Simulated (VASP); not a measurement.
# MoSeS in VASP: single point with PBEsol+D4

Aim: the single point of MoSeS with PBEsol+D4.

Everything below comes from runs of VASP 6.6.1. Logs are shortened: lines on timing, memory, paths and dates and some standing lists are left out, and cuts for length are marked.

### 1 The cell of the first run

The cell holds a slab with vacuum, 3 atoms: a = 3.185 Å, b = 3.185 Å, c = 25.163 Å, α = 90.00°, β = 90.00°, γ = 120.00°.

### 2 Single point, PBEsol+D4

The input, INCAR:

```
SYSTEM = MoSeS
PREC = Accurate
ENCUT = 400
EDIFF = 1E-6
ISMEAR = 0
SIGMA = 0.04
LREAL = .False.
LASPH = .True.
NELM = 120
ALGO = Normal
ISIF = 2
LWAVE = .False.
LCHARG = .True.
LDIPOL = .True.
IDIPOL = 3
DIPOL = 0.5 0.5 0.619
GGA = PS
IVDW = 13
LELF = .True.
LVHAR = .True.
LVACPOTAV = .True.
NBANDS = 20
GGA_COMPAT = .False.
NELMDL = -8
```

The input, KPOINTS:

```
Automatic mesh
0
Gamma
  12 12 1
  0 0 0
```

The input, POSCAR:

```
MoSeS
1.0
    3.1854237781      0.0000000000      0.0000000000
   -1.5927118891      2.7586579137      0.0000000000
    0.0000000000      0.0000000000     25.1626816510
S Mo Se
1 1 1
Direct
    0.6666666667      0.3333333333      0.5535812922
    0.3333333333      0.6666666667      0.6181821521
    0.6666666667      0.3333333333      0.6858528719
```

Potentials or basis: VASP PAW PBE potentials, release 64 (S, Mo_sv, Se).

On the command line:

```
$ cat potpaw_PBE.64/S/POTCAR potpaw_PBE.64/Mo_sv/POTCAR potpaw_PBE.64/Se/POTCAR > POTCAR
$ mpirun -np 1 vasp_std > vasp.out
```

OUTCAR:

```text
SYSTEM = MoSeS
   PREC = Accurate
   ENCUT = 400
   EDIFF = 1E-6
   ISMEAR = 0
   LREAL = .False.
   LASPH = .True.
   NELM = 120
   ISIF = 2
   GGA = PS
   IVDW = 13
   NELMDL = -8

 ion  position               nearest neighbor table
   1  0.667  0.333  0.554-   2 2.45   2 2.45   2 2.45
   2  0.333  0.667  0.618-   1 2.45   1 2.45   1 2.45   3 2.51   3 2.51   3 2.51
   3  0.667  0.333  0.686-   2 2.51   2 2.51   2 2.51

  LATTYP: Found a hexagonal cell.
 ALAT       =     3.1854237781
 C/A-ratio  =     7.8993199662

  Lattice vectors:

 A1 = (   3.1854237781,   0.0000000000,   0.0000000000)
 A2 = (  -1.5927118891,   2.7586579137,   0.0000000000)
 A3 = (   0.0000000000,   0.0000000000,  25.1626816510)

Analysis of symmetry for initial positions (statically):
=====================================================================
 Subroutine PRICEL returns:
 Original cell was already a primitive cell.

 Routine SETGRP: Setting up the symmetry group for a
 hexagonal supercell.

 Subroutine GETGRP returns: Found  6 space group operations
 (whereof  6 operations were pure point group operations)
 out of a pool of 24 trial point group operations.

The static configuration has the point symmetry C_3v.

Analysis of symmetry for dynamics (positions and initial velocities):
=====================================================================
 Subroutine PRICEL returns:
 Original cell was already a primitive cell.

 Routine SETGRP: Setting up the symmetry group for a
 hexagonal supercell.

 Subroutine GETGRP returns: Found  6 space group operations
 (whereof  6 operations were pure point group operations)
 out of a pool of 24 trial point group operations.

The dynamic configuration has the point symmetry C_3v.

 Subroutine INISYM returns: Found  6 space group operations
 (whereof  6 operations are pure point group operations),
 and found     1 'primitive' translations

----------------------------------------------------------------------------------------

                                     Primitive cell

  volume of cell :     221.1169

  direct lattice vectors                    reciprocal lattice vectors
     3.185423778  0.000000000  0.000000000     0.313929973  0.181247554  0.000000000
    -1.592711889  2.758657914  0.000000000     0.000000000  0.362495109  0.000000000
     0.000000000  0.000000000 25.162681651     0.000000000  0.000000000  0.039741392

  length of vectors
     3.185423778  3.185423778 25.162681651     0.362495109  0.362495109  0.039741392

[... 74 lines left out ...]
   ENCUT  =  400.0 eV  29.40 Ry    5.42 a.u.   5.19  5.19 41.03*2*pi/ulx,y,z
   NELM   =    120;   NELMIN=  2; NELMDL= -8     # of ELM steps
   EDIFF  = 0.1E-05   stopping-criterion for ELM
   LREAL  =      F    real-space projection
[... 7 lines left out ...]
   TEBEG  =    0.0;   TEEND  =   0.0 temperature during run
   PSTRESS=    0.0 pullay stress
   NELECT =      26.0000    total number of electrons
   NUPDOWN=      -1.0000    fix difference up-down
   EMIN   =  10.00;   EMAX   =-10.00  energy-range for DOS
   EFERMI =   0.00;   METHOD = LEGACY
   ISMEAR =     0;   SIGMA  =   0.04  broadening in eV -4-tet -1-fermi 0-gaus
   EFERMI_NEDOS =   21; number of points for ismear=-14 and -15
   IALGO  =     38    algorithm
   IMIX   =      4    mixing-type and parameters
     AMIX     =   0.40;   BMIX     =  1.00
     AMIX_MAG =   1.60;   BMIX_MAG =  1.00
  volume/ion in A,a.u.               =      73.71       497.39
  Fermi-wavevector in a.u.,A,eV,Ry     =   0.802032  1.515622  8.752030  0.643256
  Thomas-Fermi vector in A             =   1.909633
   LORBIT       =      0    0 simple, 1 ext, 2 COOP (PROOUT), +10 PAW based schemes
   GGA     = PS    functional components
   LHFCALC =     F    Hartree Fock is set to
   AEXX    =    0.0000 exact exchange contribution
   IVDW    =    13    specifies the selected vdW correction
   LEPSILON=     F    determine dielectric tensor
   LRPA    =     F    only Hartree local field effects (RPA)
 non-spin polarized calculation
 Gauss-broadening in eV      SIGMA  =   0.04
  energy-cutoff  :      400.00
  volume of cell :      221.12
 maximum number of plane-waves:      4051
 NGX is ok and might be reduce to    24
   NGX = 11   NGY = 11   NGZ = 83

 dipolmoment           0.000000      0.000000      0.000017 electrons x Angstroem

 number of electron      26.0000000 magnetization

 dipolmoment           0.000000      0.000000     -0.031625 electrons x Angstroem

 Free energy of the ion-electron system (eV)
  ---------------------------------------------------
  ext. energy  EPLUGINS =         0.00000000
  ---------------------------------------------------
  free energy    TOTEN  =       -22.40624617 eV

  energy without entropy =      -22.40624617  energy(sigma->0) =      -22.40624617

 E-fermi :  -2.2070     XC(G=0):  -3.1956

 val. band max:       -2.4844090812   @ k =   0.3333   0.3333   0.0000
 cond. band min:      -0.9104581705   @ k =   0.1667   0.1667   0.0000
 fundamental gap:      1.5739509107
 Fermi energy:        -2.2069880866

 k-point     1 :       0.0000    0.0000    0.0000
  band No.  band energies     occupation
      1     -63.2169      2.00000
      2     -37.4323      2.00000
      3     -37.1612      2.00000
      4     -37.1612      2.00000
      5     -16.8835      2.00000
      6     -15.5548      2.00000
[... 426 lines left out ...]
     19       4.5208      0.00000
     20       6.8088      0.00000

------------------------ aborting loop because EDIFF is reached ----------------------------------------

  DFT-D4 for vdW energy calculation

  Edisp (eV):   -0.53641

  FORCE on cell =-STRESS in cart. coord.  units (eV):
  Direction    XX          YY          ZZ          XY          YZ          ZX
  --------------------------------------------------------------------------------------
  -------------------------------------------------------------------------------------
  Total      -0.92656    -0.92656    -2.75834     0.00000     0.00000     0.00000
  in kB      -6.71368    -6.71368   -19.98645     0.00000     0.00000     0.00000
  external pressure =      -11.14 kB  Pullay stress =        0.00 kB

 VOLUME and BASIS-vectors are now :
 -----------------------------------------------------------------------------
  energy-cutoff  :      400.00
  volume of cell :      221.12
      direct lattice vectors                 reciprocal lattice vectors
     3.185423778  0.000000000  0.000000000     0.313929973  0.181247554  0.000000000
    -1.592711889  2.758657914  0.000000000     0.000000000  0.362495109  0.000000000
     0.000000000  0.000000000 25.162681651     0.000000000  0.000000000  0.039741392

 POSITION                                       TOTAL-FORCE (eV/Angst)
 -----------------------------------------------------------------------------------
      1.59271      0.91955     13.92959         0.000000     -0.000000      1.498027
     -0.00000      1.83911     15.55512        -0.000000      0.000000     -1.370704
      1.59271      0.91955     17.25790         0.000000      0.000000     -0.127323
 -----------------------------------------------------------------------------------
    total drift:                                0.000000     -0.000000      0.000108

  FREE ENERGIE OF THE ION-ELECTRON SYSTEM (eV)
  ---------------------------------------------------
  free  energy   TOTEN  =       -22.9426563443 eV

  energy  without entropy=      -22.9426563443  energy(sigma->0) =      -22.94265634

 vacuum level on the upper side and lower side of the slab         2.745         3.396
```

OSZICAR:

```text
N       E                     dE             d eps       ncg     rms          rms(c)
DAV:   1     0.125833427728E+03    0.12583E+03   -0.12041E+04  1064   0.815E+02
DAV:   2    -0.137721660264E+02   -0.13961E+03   -0.13628E+03  1060   0.197E+02
DAV:   3    -0.235759984587E+02   -0.98038E+01   -0.97279E+01  1012   0.473E+01
[... 18 lines left out ...]
DAV:  22    -0.224062237181E+02   -0.31626E-04   -0.92074E-07   832   0.300E-03    0.916E-04
DAV:  23    -0.224062376115E+02   -0.13893E-04   -0.34377E-07   684   0.183E-03    0.560E-04
DAV:  24    -0.224062438729E+02   -0.62614E-05   -0.22536E-07   724   0.129E-03    0.428E-04
DAV:  25    -0.224062454403E+02   -0.15674E-05   -0.30421E-08   584   0.524E-04    0.233E-04
DAV:  26    -0.224062461688E+02   -0.72851E-06   -0.19492E-08   560   0.342E-04
   1 F= -.22942656E+02 E0= -.22942656E+02  d E =-.403584E-24
```

stdout:

```text
POSCAR found type information on POSCAR S MoSe
 POSCAR found :  3 types and       3 ions
 scaLAPACK will be used
 -----------------------------------------------------------------------------
|                                                                             |
[... 23 lines left out ...]
|     field-free region was found. Please increase the size of  your cell     |
|     in the dimension of the dipole correction to obtain accurate            |
|     workfunction values.                                                    |
|                                                                             |
 -----------------------------------------------------------------------------
```

It took 4.1 min on 1 thread of Intel Xeon 8259CL, shared host; peak memory 0.3 GiB.

What came out:

```yaml
Free_energy: -22.9427 eV
Largest_force: 1.498 eV/Å
Band_gap_on_the_k_mesh: 1.57 eV (least direct gap 1.83 eV)
Dispersion_energy_per_atom: -0.179 eV
```

Forces in eV/Å, atoms in the order of the input:
```
S    0.000  0.000  1.498
Mo   0.000  0.000 -1.371
Se   0.000  0.000 -0.127
```

Levels at points of the mesh, in eV from the valence-band top:
| k point | band 9 | band 10 | band 11 | band 12 | band 13 | band 14 | band 15 | band 16 | band 17 | band 18 |
| --- | --- | --- | --- | --- | --- | --- | --- | --- | --- | --- |
| (0.00, 0.00, 0.00) | -2.15 | -2.15 | -1.05 | -1.05 | -0.45 | 2.74 | 2.74 | 3.33 | 3.33 | 4.79 |
| (0.50, 0.00, 0.00) | -3.97 | -2.82 | -2.13 | -0.76 | -0.58 | 2.28 | 2.60 | 3.64 | 4.13 | 5.80 |

Caveat: the PAW data sets were made with another functional, which shifts forces and pressure a little.
